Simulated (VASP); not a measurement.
# Ca2YAgC6N6 (Fm-3m) in VASP: single point with PBE

Aim: the single point of Ca2YAgC6N6 with PBE.

Everything below comes from runs of VASP 6.6.1. Logs are shortened: lines on timing, memory, paths and dates and some standing lists are left out, and cuts for length are marked.

### 1 The cell of the first run

Symmetry: Fm-3m, No. 225, cubic system. The conventional cell has a = 10.804 Å, b = 10.804 Å, c = 10.804 Å, α = 90.00°, β = 90.00°, γ = 90.00°. Ca (site symmetry -43m) has 12 N at 3.85 Å and 12 C at 3.88 Å and 4 Y at 4.68 Å and 4 Ag at 4.68 Å within 5.1 Å. Within 2.9 Å of Y (site symmetry m-3m) lie 6 N at 2.21 Å. Ag (site symmetry m-3m) has 6 C at 2.02 Å within 2.7 Å. Within 1.6 Å of C (site symmetry 4mm) lie 1 N at 1.17 Å. Within 1.6 Å of N (site symmetry 4mm) lie 1 C at 1.17 Å.

### 2 Single point, PBE

The input, INCAR:

```
SYSTEM = Ca2YAgC6N6
  ALGO = Normal
  EDIFF = 1E-6
  ENCUT = 700
  GGA = PE
  GGA_COMPAT = .False.
  ISIF = 2
  ISMEAR = 0
  LASPH = .True.
  LCHARG = .False.
  LREAL = Auto
  LWAVE = .False.
  NBANDS = 66
  NELM = 120
  PREC = Accurate
  SIGMA = 0.1
```

The input, KPOINTS:

```
k-points
0
Gamma
  4 4 4
  0 0 0
```

The input, POSCAR:

```
Ca2YAgC6N6
1.0
    0.0000000000      5.4020000000      5.4020000000
    5.4020000000      0.0000000000      5.4020000000
    5.4020000000      5.4020000000      0.0000000000
Ca Y Ag C N
2 1 1 6 6
Direct
    0.2500000000      0.2500000000      0.2500000000
    0.7500000000      0.7500000000      0.7500000000
    0.5000000000      0.5000000000      0.5000000000
    0.0000000000      0.0000000000      0.0000000000
    0.8128470900      0.1871529100      0.1871529100
    0.1871529100      0.8128470900      0.1871529100
    0.1871529100      0.1871529100      0.8128470900
    0.1871529100      0.8128470900      0.8128470900
    0.8128470900      0.1871529100      0.8128470900
    0.8128470900      0.8128470900      0.1871529100
    0.7045538700      0.2954461300      0.2954461300
    0.2954461300      0.7045538700      0.2954461300
    0.2954461300      0.2954461300      0.7045538700
    0.2954461300      0.7045538700      0.7045538700
    0.7045538700      0.2954461300      0.7045538700
    0.7045538700      0.7045538700      0.2954461300
```

Potentials or basis: VASP PAW PBE potentials, release 64 (Ca_sv, Y_sv, Ag_sv_GW, C, N).

Run with:

```sh
$ cat potpaw_PBE.64/Ca_sv/POTCAR potpaw_PBE.64/Y_sv/POTCAR potpaw_PBE.64/Ag_sv_GW/POTCAR potpaw_PBE.64/C/POTCAR potpaw_PBE.64/N/POTCAR > POTCAR
$ mpirun -np 1 vasp_std > vasp.out
```

OUTCAR:

```text
SYSTEM = Ca2YAgC6N6
   EDIFF = 1E-6
   ENCUT = 700
   GGA = PE
   ISIF = 2
   ISMEAR = 0
   LASPH = .True.
   LREAL = Auto
   NELM = 120
   PREC = Accurate

 ion  position               nearest neighbor table
   1  0.250  0.250  0.250-
   2  0.750  0.750  0.750-
   3  0.500  0.500  0.500-  11 2.21  12 2.21  13 2.21  14 2.21  15 2.21  16 2.21
   4  0.000  0.000  0.000-   5 2.02   6 2.02   7 2.02   8 2.02   9 2.02  10 2.02
   5  0.813  0.187  0.187-  11 1.17   4 2.02
   6  0.187  0.813  0.187-  12 1.17   4 2.02
   7  0.187  0.187  0.813-  13 1.17   4 2.02
   8  0.187  0.813  0.813-  14 1.17   4 2.02
   9  0.813  0.187  0.813-  15 1.17   4 2.02
  10  0.813  0.813  0.187-  16 1.17   4 2.02
  11  0.705  0.295  0.295-   5 1.17   3 2.21
  12  0.295  0.705  0.295-   6 1.17   3 2.21
  13  0.295  0.295  0.705-   7 1.17   3 2.21
  14  0.295  0.705  0.705-   8 1.17   3 2.21
  15  0.705  0.295  0.705-   9 1.17   3 2.21
  16  0.705  0.705  0.295-  10 1.17   3 2.21

  LATTYP: Found a face centered cubic cell.
 ALAT       =    10.8040000000

  Lattice vectors:

 A1 = (   0.0000000000,   5.4020000000,   5.4020000000)
 A2 = (   5.4020000000,   0.0000000000,   5.4020000000)
 A3 = (   5.4020000000,   5.4020000000,   0.0000000000)

Analysis of symmetry for initial positions (statically):
=====================================================================
 Subroutine PRICEL returns:
 Original cell was already a primitive cell.

 Routine SETGRP: Setting up the symmetry group for a
 face centered cubic supercell.

 Subroutine GETGRP returns: Found 48 space group operations
 (whereof 48 operations were pure point group operations)
 out of a pool of 48 trial point group operations.

The static configuration has the point symmetry O_h .

Analysis of symmetry for dynamics (positions and initial velocities):
=====================================================================
 Subroutine PRICEL returns:
 Original cell was already a primitive cell.

 Routine SETGRP: Setting up the symmetry group for a
 face centered cubic supercell.

 Subroutine GETGRP returns: Found 48 space group operations
 (whereof 48 operations were pure point group operations)
 out of a pool of 48 trial point group operations.

The dynamic configuration has the point symmetry O_h .

 Subroutine INISYM returns: Found 48 space group operations
 (whereof 48 operations are pure point group operations),
 and found     1 'primitive' translations

----------------------------------------------------------------------------------------

                                     Primitive cell

  volume of cell :     315.2780

  direct lattice vectors                    reciprocal lattice vectors
     0.000000000  5.402000000  5.402000000    -0.092558312  0.092558312  0.092558312
     5.402000000  0.000000000  5.402000000     0.092558312 -0.092558312  0.092558312
     5.402000000  5.402000000  0.000000000     0.092558312  0.092558312 -0.092558312

  length of vectors
     7.639581664  7.639581664  7.639581664     0.160315699  0.160315699  0.160315699

  position of ions in fractional coordinates (direct lattice)
     0.250000000  0.250000000  0.250000000
     0.750000000  0.750000000  0.750000000
     0.500000000  0.500000000  0.500000000
     0.000000000  0.000000000  0.000000000
     0.812847090  0.187152910  0.187152910
     0.187152910  0.812847090  0.187152910
[... 8 lines left out ...]
     0.704553870  0.295446130  0.704553870
     0.704553870  0.704553870  0.295446130

  ion indices of the primitive-cell ions
   primitive index   ion index
                 1           1
                 2           2
                 3           3
                 4           4
                 5           5
                 6           6
[... 8 lines left out ...]
                15          15
                16          16

----------------------------------------------------------------------------------------

 KPOINTS: k-points

Automatic generation of k-mesh.
 Grid dimensions read from file:
 generate k-points for:    4    4    4

 Generating k-lattice:

  Cartesian coordinates                     Fractional coordinates (reciprocal lattice)
    -0.023139578  0.023139578  0.023139578     0.250000000  0.000000000  0.000000000
     0.023139578 -0.023139578  0.023139578     0.000000000  0.250000000  0.000000000
     0.023139578  0.023139578 -0.023139578     0.000000000  0.000000000  0.250000000

  Length of vectors
     0.040078925  0.040078925  0.040078925

  Shift w.r.t. Gamma in fractional coordinates (k-lattice)
     0.000000000  0.000000000  0.000000000

 Subroutine IBZKPT returns following result:
 ===========================================

 Found      8 irreducible k-points:

 Following reciprocal coordinates:
            Coordinates               Weight
  0.000000  0.000000  0.000000      1.000000
  0.250000  0.000000  0.000000      8.000000
  0.500000  0.000000  0.000000      4.000000
  0.250000  0.250000  0.000000      6.000000
  0.500000  0.250000  0.000000     24.000000
 -0.250000  0.250000  0.000000     12.000000
  0.500000  0.500000  0.000000      3.000000
 -0.250000  0.500000  0.250000      6.000000
   k-points           NKPTS =      8   k-points in BZ     NKDIM =      8   number of bands    NBANDS=     66
   number of dos      NEDOS =    301   number of ions     NIONS =     16
   total plane-waves  NPLWV = 343000
   dimension x,y,z NGX =    70 NGY =   70 NGZ =   70
   dimension x,y,z NGXF=   140 NGYF=  140 NGZF=  140
   ions per type =               2   1   1   6   6
   NGX,Y,Z   is equivalent  to a cutoff of  15.23, 15.23, 15.23 a.u.
   NGXF,Y,Z  is equivalent  to a cutoff of  30.47, 30.47, 30.47 a.u.
 SYSTEM =  Ca2YAgC6N6
   PREC   = accura    normal or accurate (medium, high low for compatibility)
   ISTART =      0    job   : 0-new  1-cont  2-samecut
   ICHARG =      2    charge: 1-file 2-atom 10-const
   ISPIN  =      1    spin polarized calculation?
   LNONCOLLINEAR =      F non collinear calculations
   LSORBIT =      F    spin-orbit coupling
   LASPH  =      T    aspherical Exc in radial PAW
   ENCUT  =  700.0 eV  51.45 Ry    7.17 a.u.  16.48 16.48 16.48*2*pi/ulx,y,z
   NELM   =    120;   NELMIN=  2; NELMDL= -5     # of ELM steps
   EDIFF  = 0.1E-05   stopping-criterion for ELM
   LREAL  =      T    real-space projection
   EDIFFG = 0.1E-04   stopping-criterion for IOM
   NSW    =      0    number of steps for IOM
   IBRION =     -1    ionic relax: 0-MD 1-quasi-New 2-CG
   NFREE  =      0    steps in history (QN), initial steepest desc. (CG)
   ISIF   =      2    stress and relaxation
   ISYM   =      2    0-nonsym 1-usesym 2-fastsym
   POTIM  = 0.5000    time-step for ionic-motion
   TEBEG  =    0.0;   TEEND  =   0.0 temperature during run
   PSTRESS=    0.0 pullay stress
   NELECT =     104.0000    total number of electrons
   NUPDOWN=      -1.0000    fix difference up-down
   EMIN   =  10.00;   EMAX   =-10.00  energy-range for DOS
   EFERMI =   0.00;   METHOD = LEGACY
   ISMEAR =     0;   SIGMA  =   0.10  broadening in eV -4-tet -1-fermi 0-gaus
   EFERMI_NEDOS =   21; number of points for ismear=-14 and -15
   IALGO  =     38    algorithm
   IMIX   =      4    mixing-type and parameters
     AMIX     =   0.40;   BMIX     =  1.00
     AMIX_MAG =   1.60;   BMIX_MAG =  1.00
  volume/ion in A,a.u.               =      19.70       132.98
  Fermi-wavevector in a.u.,A,eV,Ry     =   1.131153  2.137569 17.408752  1.279507
  Thomas-Fermi vector in A             =   2.267851
   LORBIT       =      0    0 simple, 1 ext, 2 COOP (PROOUT), +10 PAW based schemes
   GGA     = PE    functional components
   LHFCALC =     F    Hartree Fock is set to
   AEXX    =    0.0000 exact exchange contribution
   IVDW    =     0    specifies the selected vdW correction
   LEPSILON=     F    determine dielectric tensor
   LRPA    =     F    only Hartree local field effects (RPA)
 non-spin polarized calculation
 Gauss-broadening in eV      SIGMA  =   0.10
  energy-cutoff  :      700.00
  volume of cell :      315.28
 maximum number of plane-waves:     13323
 NGX is ok and might be reduce to    70

 number of electron     103.9999997 magnetization

 Free energy of the ion-electron system (eV)
  ---------------------------------------------------
  ext. energy  EPLUGINS =         0.00000000
  ---------------------------------------------------
  free energy    TOTEN  =      -106.17161997 eV

  energy without entropy =     -106.10448296  energy(sigma->0) =     -106.13805147

 E-fermi :   3.0180     XC(G=0):  -8.1375

 val. band max:        2.9791084734   @ k =  -0.2500   0.5000   0.2500
 cond. band min:       3.0318279334   @ k =   0.0000   0.0000   0.0000
 fundamental gap:      0.0527194600
 Fermi energy:         3.0180454985

 k-point     1 :       0.0000    0.0000    0.0000
  band No.  band energies     occupation
      1     -90.8065      2.00000
      2     -54.3118      2.00000
      3     -54.3118      2.00000
      4     -54.3118      2.00000
      5     -41.2022      2.00000
      6     -41.2022      2.00000
[... 56 lines left out ...]
     63       4.2736      0.00000
     64       4.3575      0.00000

 k-point     2 :       0.2500    0.0000    0.0000
  band No.  band energies     occupation
      1     -90.8065      2.00000
      2     -54.3118      2.00000
      3     -54.3118      2.00000
      4     -54.3118      2.00000
      5     -41.2022      2.00000
      6     -41.2022      2.00000
[... 56 lines left out ...]
     63       4.1879      0.00000
     64       4.2592      0.00000

 k-point     3 :       0.5000    0.0000    0.0000
  band No.  band energies     occupation
      1     -90.8065      2.00000
      2     -54.3118      2.00000
      3     -54.3118      2.00000
      4     -54.3118      2.00000
      5     -41.2022      2.00000
      6     -41.2022      2.00000
[... 324 lines left out ...]
     63       4.2609      0.00000
     64       4.2626      0.00000

 k-point     8 :      -0.2500    0.5000    0.2500
  band No.  band energies     occupation
      1     -90.8065      2.00000
      2     -54.3118      2.00000
      3     -54.3118      2.00000
      4     -54.3118      2.00000
      5     -41.2022      2.00000
      6     -41.2022      2.00000
[... 56 lines left out ...]
     63       4.1301      0.00000
     64       4.2340      0.00000
 [bands above 64 left out]

------------------------ aborting loop because EDIFF is reached ----------------------------------------

  FORCE on cell =-STRESS in cart. coord.  units (eV):
  Direction    XX          YY          ZZ          XY          YZ          ZX
  --------------------------------------------------------------------------------------
  -------------------------------------------------------------------------------------
  Total       29.1056537     29.1056537     29.1056537     -0.0000000      0.0000000     -0.0000000
  in kB      147.9088651    147.9088651    147.9088651     -0.0000000      0.0000000     -0.0000000
  external PRESSURE =     147.9088651 kB  Pullay stress =       0.0000000 kB

 VOLUME and BASIS-vectors are now :
 -----------------------------------------------------------------------------
  energy-cutoff  :      700.00
  volume of cell :      315.28
      direct lattice vectors                 reciprocal lattice vectors
     0.000000000  5.402000000  5.402000000    -0.092558312  0.092558312  0.092558312
     5.402000000  0.000000000  5.402000000     0.092558312 -0.092558312  0.092558312
     5.402000000  5.402000000  0.000000000     0.092558312  0.092558312 -0.092558312

 POSITION                                       TOTAL-FORCE (eV/Angst)
 -----------------------------------------------------------------------------------
      2.70100      2.70100      2.70100         0.000000     -0.000000     -0.000000
      8.10300      8.10300      8.10300         0.000000     -0.000000     -0.000000
      5.40200      5.40200      5.40200         0.000000     -0.000000     -0.000000
      0.00000      0.00000      0.00000         0.000000     -0.000000     -0.000000
      2.02200      5.40200      5.40200         2.690365     -0.000000      0.000000
      5.40200      2.02200      5.40200         0.000000      2.690365      0.000000
[... 8 lines left out ...]
      5.40200      7.61200      5.40200         0.000000      0.089206      0.000000
      5.40200      5.40200      7.61200         0.000000     -0.000000      0.089206
 -----------------------------------------------------------------------------------
    total drift:                                0.000000      0.000000      0.000000

  FREE ENERGIE OF THE ION-ELECTRON SYSTEM (eV)
  ---------------------------------------------------
  free  energy   TOTEN  =      -106.1716199721 eV

  energy  without entropy=     -106.1044829605  energy(sigma->0) =     -106.13805147
```

Wall time 16 min (1 thread of Intel Xeon Platinum 8259CL at 2.50GHz (Skylake/Cascade Lake), shared host); peak memory 0.84 GiB.

Results:

- Free energy: -106.1716 eV
- Pressure: 14.8 GPa
- Largest force: 2.690 eV/Å
- Band gap on the k mesh: zero (bands 52 and 53 overlap by 0.17 eV)

Forces on the atoms (eV/Å):
```
Ca   0.000  0.000  0.000
Ca   0.000  0.000  0.000
Y    0.000  0.000  0.000
Ag   0.000  0.000  0.000
C    2.690  0.000  0.000
C    0.000  2.690  0.000
C    0.000  0.000  2.690
C   -2.690  0.000  0.000
C    0.000 -2.690  0.000
C    0.000  0.000 -2.690
N   -0.089  0.000  0.000
N    0.000 -0.089  0.000
N    0.000  0.000 -0.089
N    0.089  0.000  0.000
N    0.000  0.089  0.000
N    0.000  0.000  0.089
```

Levels at points of the mesh, in eV from the Fermi level:
```csv
k point,band 50,band 51,band 52,band 53,band 54,band 55
"(0.00, 0.00, 0.00)",-1.11,-0.29,-0.29,0.01,0.01,0.01
"(0.50, 0.00, 0.00)",-0.12,-0.12,-0.09,-0.09,0.33,0.33
"(0.50, 0.50, 0.00)",-0.26,-0.12,-0.06,0.05,0.63,0.75
```

Caveat: the cell stands under pressure; forces of over 1 eV/Å act on the atoms, so gaps and moduli don't describe the material at rest.

The gap in the log of VASP goes by the Fermi energy; the results here count the filled bands.